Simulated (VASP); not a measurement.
# InCu3O3 (P6_3/mcm) in VASP: single point with PBE

Aim: the single point of InCu3O3 with PBE.

All numbers are computed with VASP 6.6.1; they aren't measurements. Logs are shortened: lines on timing, memory, paths and dates and some standing lists are left out, and cuts for length are marked.

## (1) The cell of the first run

It takes space group P6_3/mcm (No. 193, hexagonal). Conventional cell: a = 6.010 Å, b = 6.010 Å, c = 5.739 Å, α = 90.00°, β = 90.00°, γ = 120.00°. In (site symmetry -3m) has 6 O at 2.26 Å and 2 In at 2.87 Å and 6 Cu at 3.01 Å within 3.1 Å. Cu (site symmetry 2/m) has 2 O at 1.91 Å within 2.5 Å. Within 2.5 Å of O (site symmetry m2m) lie 2 Cu at 1.91 Å and 2 In at 2.26 Å.

## (2) Single point, PBE, collinear spin

Input file INCAR:

```
PREC = Accurate ; ENCUT = 520
EDIFF = 1E-7 ; ISMEAR = 0
SIGMA = 0.15 ; LREAL = F
LASPH = T ; NELM = 150
ALGO = Normal ; ISIF = 2
LWAVE = F ; LCHARG = F
ISPIN = 2 ; MAGMOM = 0 0 1 1 1 1 1 1 0 0 0 0 0 0
LORBIT = 11 ; LMAXMIX = 4
GGA = PE ; NBANDS = 81
```

Input file KPOINTS:

```
Automatic mesh
0
Gamma
  2 2 2
```

Input file POSCAR:

```
InCu3O3
1.0
    6.0103109183      0.0000000000      0.0000000000
   -3.0051554592      5.2050819399      0.0000000000
    0.0000000000      0.0000000000      5.7386731395
In Cu O
2 6 6
Direct
    0.0000000000      0.0000000000      0.0000000000
    0.0000000000      0.0000000000      0.5000000000
    0.0000000000      0.5000000000      0.0000000000
    0.0000000000      0.5000000000      0.5000000000
    0.5000000000      0.5000000000      0.0000000000
    0.5000000000      0.5000000000      0.5000000000
    0.5000000000      0.0000000000      0.0000000000
    0.5000000000      0.0000000000      0.5000000000
    0.0000000000      0.7104945119      0.7500000000
    0.0000000000      0.2895054881      0.2500000000
    0.2895054881      0.2895054881      0.7500000000
    0.7104945119      0.7104945119      0.2500000000
    0.7104945119      0.0000000000      0.7500000000
    0.2895054881      0.0000000000      0.2500000000
```

Potentials or basis: VASP PAW PBE potentials, release 64 (In_d, Cu, O).

The run is started by

```
$ cat potpaw_PBE.64/In_d/POTCAR potpaw_PBE.64/Cu/POTCAR potpaw_PBE.64/O/POTCAR > POTCAR
$ mpirun -np 1 vasp_std > vasp.out
```

OUTCAR:

```text
PREC = Accurate
   ENCUT = 520
   EDIFF = 1E-7
   ISMEAR = 0
   LREAL = F
   LASPH = T
   NELM = 150
   ISIF = 2
   ISPIN = 2
   LORBIT = 11
   GGA = PE

 ion  position               nearest neighbor table
   1  0.000  0.000  0.000-  11 2.26  12 2.26  13 2.26  14 2.26   9 2.26  10 2.26   2 2.87   2 2.87
                             5 3.01   5 3.01   7 3.01   7 3.01   3 3.01   3 3.01
   2  0.000  0.000  0.500-  11 2.26  12 2.26  13 2.26  14 2.26   9 2.26  10 2.26   1 2.87   1 2.87
                             6 3.01   6 3.01   8 3.01   8 3.01   4 3.01   4 3.01
   3  0.000  0.500  0.000-   9 1.91  10 1.91   1 3.01   1 3.01
   4  0.000  0.500  0.500-   9 1.91  10 1.91   2 3.01   2 3.01
   5  0.500  0.500  0.000-  11 1.91  12 1.91   1 3.01   1 3.01
   6  0.500  0.500  0.500-  11 1.91  12 1.91   2 3.01   2 3.01
   7  0.500  0.000  0.000-  13 1.91  14 1.91   1 3.01   1 3.01
   8  0.500  0.000  0.500-  13 1.91  14 1.91   2 3.01   2 3.01
   9  0.000  0.710  0.750-   3 1.91   4 1.91   1 2.26   2 2.26
  10  0.000  0.290  0.250-   3 1.91   4 1.91   1 2.26   2 2.26
  11  0.290  0.290  0.750-   5 1.91   6 1.91   1 2.26   2 2.26
  12  0.710  0.710  0.250-   5 1.91   6 1.91   1 2.26   2 2.26
  13  0.710  0.000  0.750-   7 1.91   8 1.91   1 2.26   2 2.26
  14  0.290  0.000  0.250-   7 1.91   8 1.91   1 2.26   2 2.26

  LATTYP: Found a hexagonal cell.
 ALAT       =     6.0103109183
 C/A-ratio  =     0.9548047044

  Lattice vectors:

 A1 = (   6.0103109183,   0.0000000000,   0.0000000000)
 A2 = (  -3.0051554592,   5.2050819399,   0.0000000000)
 A3 = (   0.0000000000,   0.0000000000,   5.7386731395)

Analysis of symmetry for initial positions (statically):
=====================================================================
 Subroutine PRICEL returns:
 Original cell was already a primitive cell.

 Routine SETGRP: Setting up the symmetry group for a
 hexagonal supercell.

 Subroutine GETGRP returns: Found 24 space group operations
 (whereof 12 operations were pure point group operations)
 out of a pool of 24 trial point group operations.

The static configuration has the point symmetry D_3d.
 The point group associated with its full space group is D_6h.

Analysis of symmetry for dynamics (positions and initial velocities):
=====================================================================
 Subroutine PRICEL returns:
 Original cell was already a primitive cell.

 Routine SETGRP: Setting up the symmetry group for a
 hexagonal supercell.

 Subroutine GETGRP returns: Found 24 space group operations
 (whereof 12 operations were pure point group operations)
 out of a pool of 24 trial point group operations.

The dynamic configuration has the point symmetry D_3d.
 The point group associated with its full space group is D_6h.

Analysis of structural, dynamic, and magnetic symmetry:
=====================================================================
 Subroutine PRICEL returns:
 Original cell was already a primitive cell.

 Routine SETGRP: Setting up the symmetry group for a
 hexagonal supercell.

 Subroutine GETGRP returns: Found 24 space group operations
 (whereof 12 operations were pure point group operations)
 out of a pool of 24 trial point group operations.

The overall configuration has the point symmetry D_3d.
 The point group associated with its full space group is D_6h.

 Subroutine INISYM returns: Found 24 space group operations
 (whereof 12 operations are pure point group operations),
 and found     1 'primitive' translations

----------------------------------------------------------------------------------------

                                     Primitive cell

  volume of cell :     179.5296

  direct lattice vectors                    reciprocal lattice vectors
     6.010310918  0.000000000  0.000000000     0.166380744  0.096059967  0.000000000
    -3.005155459  5.205081940  0.000000000     0.000000000  0.192119934  0.000000000
     0.000000000  0.000000000  5.738673140     0.000000000  0.000000000  0.174256309

  length of vectors
     6.010310918  6.010310918  5.738673140     0.192119934  0.192119934  0.174256309

  position of ions in fractional coordinates (direct lattice)
     0.000000000  0.000000000  0.000000000
     0.000000000  0.000000000  0.500000000
     0.000000000  0.500000000  0.000000000
     0.000000000  0.500000000  0.500000000
     0.500000000  0.500000000  0.000000000
     0.500000000  0.500000000  0.500000000
     0.500000000  0.000000000  0.000000000
     0.500000000  0.000000000  0.500000000
     0.000000000  0.710494512  0.750000000
     0.000000000  0.289505488  0.250000000
     0.289505488  0.289505488  0.750000000
     0.710494512  0.710494512  0.250000000
     0.710494512  0.000000000  0.750000000
     0.289505488  0.000000000  0.250000000

  ion indices of the primitive-cell ions
   primitive index   ion index
                 1           1
                 2           2
                 3           3
                 4           4
[... 46 lines left out ...]
   dimension x,y,z NGX =    48 NGY =   48 NGZ =   48
   dimension x,y,z NGXF=    96 NGYF=   96 NGZF=   96
   ions per type =               2   6   6
   NGX,Y,Z   is equivalent  to a cutoff of  13.28, 13.28, 13.91 a.u.
   NGXF,Y,Z  is equivalent  to a cutoff of  26.55, 26.55, 27.81 a.u.
 SYSTEM =  unknown system
   PREC   = accura    normal or accurate (medium, high low for compatibility)
   ISTART =      0    job   : 0-new  1-cont  2-samecut
   ICHARG =      2    charge: 1-file 2-atom 10-const
   ISPIN  =      2    spin polarized calculation?
   LNONCOLLINEAR =      F non collinear calculations
   LSORBIT =      F    spin-orbit coupling
   LASPH  =      T    aspherical Exc in radial PAW
   ENCUT  =  520.0 eV  38.22 Ry    6.18 a.u.  11.18 11.18 10.67*2*pi/ulx,y,z
   NELM   =    150;   NELMIN=  2; NELMDL= -5     # of ELM steps
   EDIFF  = 0.1E-06   stopping-criterion for ELM
   LREAL  =      F    real-space projection
   EDIFFG = 0.1E-05   stopping-criterion for IOM
   NSW    =      0    number of steps for IOM
   IBRION =     -1    ionic relax: 0-MD 1-quasi-New 2-CG
   NFREE  =      0    steps in history (QN), initial steepest desc. (CG)
   ISIF   =      2    stress and relaxation
   ISYM   =      2    0-nonsym 1-usesym 2-fastsym
   POTIM  = 0.5000    time-step for ionic-motion
   TEBEG  =    0.0;   TEEND  =   0.0 temperature during run
   PSTRESS=    0.0 pullay stress
   NELECT =     128.0000    total number of electrons
   NUPDOWN=      -1.0000    fix difference up-down
   EMIN   =  10.00;   EMAX   =-10.00  energy-range for DOS
   EFERMI =   0.00;   METHOD = LEGACY
   ISMEAR =     0;   SIGMA  =   0.15  broadening in eV -4-tet -1-fermi 0-gaus
   EFERMI_NEDOS =   21; number of points for ismear=-14 and -15
   IALGO  =     38    algorithm
   IMIX   =      4    mixing-type and parameters
     AMIX     =   0.40;   BMIX     =  1.00
     AMIX_MAG =   1.60;   BMIX_MAG =  1.00
  volume/ion in A,a.u.               =      12.82        86.54
  Fermi-wavevector in a.u.,A,eV,Ry     =   1.462512  2.763747 29.102070  2.138942
  Thomas-Fermi vector in A             =   2.578717
   LORBIT       =     11    0 simple, 1 ext, 2 COOP (PROOUT), +10 PAW based schemes
   GGA     = PE    functional components
   LHFCALC =     F    Hartree Fock is set to
   AEXX    =    0.0000 exact exchange contribution
   IVDW    =     0    specifies the selected vdW correction
   LEPSILON=     F    determine dielectric tensor
   LRPA    =     F    only Hartree local field effects (RPA)
 spin polarized calculation
 Gauss-broadening in eV      SIGMA  =   0.15
  energy-cutoff  :      520.00
  volume of cell :      179.53
 maximum number of plane-waves:      4852
 NGX is ok and might be reduce to    48

 number of electron     128.0000016 magnetization      -0.0015430

 number of electron     128.0000016 magnetization       0.0000070

 Free energy of the ion-electron system (eV)
  ---------------------------------------------------
  ext. energy  EPLUGINS =         0.00000000
  ---------------------------------------------------
  free energy    TOTEN  =       -64.75721070 eV

  energy without entropy =      -64.72812291  energy(sigma->0) =      -64.74266680

 E-fermi :   5.7075     XC(G=0): -11.1523

 val. band max:        5.6870284211   @ k =   0.0000   0.0000   0.0000
 cond. band min:       6.2695951535   @ k =   0.5000   0.0000   0.0000
 fundamental gap:      0.5825667324
 Fermi energy:         5.7074612672

 spin component 1

 k-point     1 :       0.0000    0.0000    0.0000
  band No.  band energies     occupation
      1     -13.7557      1.00000
      2     -13.3453      1.00000
      3     -13.3453      1.00000
      4     -12.9808      1.00000
      5     -12.8493      1.00000
      6     -12.8493      1.00000
[... 305 lines left out ...]
     75      12.7516      0.00000
     76      12.7516      0.00000
 Fermi energy:         5.7074612672

 spin component 2

 k-point     1 :       0.0000    0.0000    0.0000
  band No.  band energies     occupation
      1     -13.7557      1.00000
      2     -13.3453      1.00000
      3     -13.3453      1.00000
      4     -12.9808      1.00000
      5     -12.8493      1.00000
      6     -12.8493      1.00000
[... 305 lines left out ...]
     75      12.7516      0.00000
     76      12.7516      0.00000
 [bands above 76 left out]

------------------------ aborting loop because EDIFF is reached ----------------------------------------

  FORCE on cell =-STRESS in cart. coord.  units (eV):
  Direction    XX          YY          ZZ          XY          YZ          ZX
  --------------------------------------------------------------------------------------
  -------------------------------------------------------------------------------------
  Total        0.4704810      0.4704810      1.7439541     -0.0000000      0.0000000      0.0000000
  in kB        4.1987176      4.1987176     15.5635851     -0.0000000      0.0000000      0.0000000
  external PRESSURE =       7.9870068 kB  Pullay stress =       0.0000000 kB

 VOLUME and BASIS-vectors are now :
 -----------------------------------------------------------------------------
  energy-cutoff  :      520.00
  volume of cell :      179.53
      direct lattice vectors                 reciprocal lattice vectors
     6.010310918  0.000000000  0.000000000     0.166380744  0.096059967  0.000000000
    -3.005155459  5.205081940  0.000000000     0.000000000  0.192119934  0.000000000
     0.000000000  0.000000000  5.738673140     0.000000000  0.000000000  0.174256309

 POSITION                                       TOTAL-FORCE (eV/Angst)
 -----------------------------------------------------------------------------------
      0.00000      0.00000      0.00000         0.000000      0.000000      0.000000
      0.00000      0.00000      2.86934        -0.000000      0.000000      0.000000
     -1.50258      2.60254      0.00000         0.000000      0.000000      0.000000
     -1.50258      2.60254      2.86934        -0.000000      0.000000      0.000000
      1.50258      2.60254      0.00000         0.000000      0.000000      0.000000
      1.50258      2.60254      2.86934        -0.000000      0.000000      0.000000
      3.00516      0.00000      0.00000        -0.000000      0.000000      0.000000
      3.00516      0.00000      2.86934        -0.000000      0.000000      0.000000
     -2.13515      3.69818      4.30400        -0.038881      0.067343     -0.000000
     -0.87001      1.50690      1.43467         0.038881     -0.067343      0.000000
      0.87001      1.50690      4.30400        -0.038881     -0.067343      0.000000
      2.13515      3.69818      1.43467         0.038881      0.067343     -0.000000
      4.27029      0.00000      4.30400         0.077761     -0.000000     -0.000000
      1.74002      0.00000      1.43467        -0.077761      0.000000      0.000000
 -----------------------------------------------------------------------------------
    total drift:                                0.000000      0.000000      0.000000

  FREE ENERGIE OF THE ION-ELECTRON SYSTEM (eV)
  ---------------------------------------------------
  free  energy   TOTEN  =       -64.7572106959 eV

  energy  without entropy=      -64.7281229051  energy(sigma->0) =      -64.74266680

 total charge

# of ion       s       p       d       tot
------------------------------------------
    1        0.661   0.582  10.034  11.277
    2        0.661   0.582  10.034  11.277
    3        0.369   0.265   9.267   9.901
    4        0.369   0.265   9.267   9.901
    5        0.369   0.265   9.267   9.901
    6        0.369   0.265   9.267   9.901
    7        0.369   0.265   9.267   9.901
    8        0.369   0.265   9.267   9.901
    9        1.566   3.401   0.000   4.967
   10        1.566   3.401   0.000   4.967
   11        1.566   3.401   0.000   4.967
   12        1.566   3.401   0.000   4.967
   13        1.566   3.401   0.000   4.967
   14        1.566   3.401   0.000   4.967
--------------------------------------------------
tot         12.927  23.162  75.672 111.761

 magnetization (x)

# of ion       s       p       d       tot
------------------------------------------
    1        0.000   0.000   0.000   0.000
    2        0.000   0.000   0.000   0.000
    3        0.000   0.000  -0.000   0.000
    4        0.000   0.000  -0.000   0.000
    5        0.000   0.000  -0.000   0.000
    6        0.000   0.000  -0.000   0.000
    7        0.000   0.000  -0.000   0.000
    8        0.000   0.000  -0.000   0.000
    9        0.000  -0.000   0.000  -0.000
   10        0.000  -0.000   0.000  -0.000
   11        0.000  -0.000   0.000  -0.000
   12        0.000  -0.000   0.000  -0.000
   13        0.000  -0.000   0.000  -0.000
   14        0.000  -0.000   0.000  -0.000
--------------------------------------------------
tot          0.000  -0.000  -0.000  -0.000
```

It took 3.9 min on 1 thread of Intel Xeon Platinum 8488C (Sapphire Rapids), shared host; peak memory 0.43 GiB.

Results:

```
Free energy                                           : -64.7572 eV
Pressure                                              : 0.8 GPa
Largest force                                         : 0.078 eV/Å
Band gap on the k mesh                                : zero (filled and empty bands touch)
Net moment                                            : 0.00 μB per cell
Valence electrons inside the program's atomic spheres : In 11.28; Cu 9.90; O 4.97
```

Forces on the atoms (eV/Å):
```
In   0.000  0.000  0.000
In   0.000  0.000  0.000
Cu   0.000  0.000  0.000
Cu   0.000  0.000  0.000
Cu   0.000  0.000  0.000
Cu   0.000  0.000  0.000
Cu   0.000  0.000  0.000
Cu   0.000  0.000  0.000
O   -0.039  0.067  0.000
O    0.039 -0.067  0.000
O   -0.039 -0.067  0.000
O    0.039  0.067  0.000
O    0.078  0.000  0.000
O   -0.078  0.000  0.000
```

Caveat: the k points lie up to 0.60 Å⁻¹ apart; semilocal functionals underestimate gaps, and a narrow one can read as zero; spin-orbit coupling is left out, which moves the levels of the heavy elements. With open d or f shells a metallic result of PBE can be an artefact of self-interaction; +U or a hybrid may open a gap.

The gap in the log of VASP goes by the Fermi energy; the results here count the filled bands.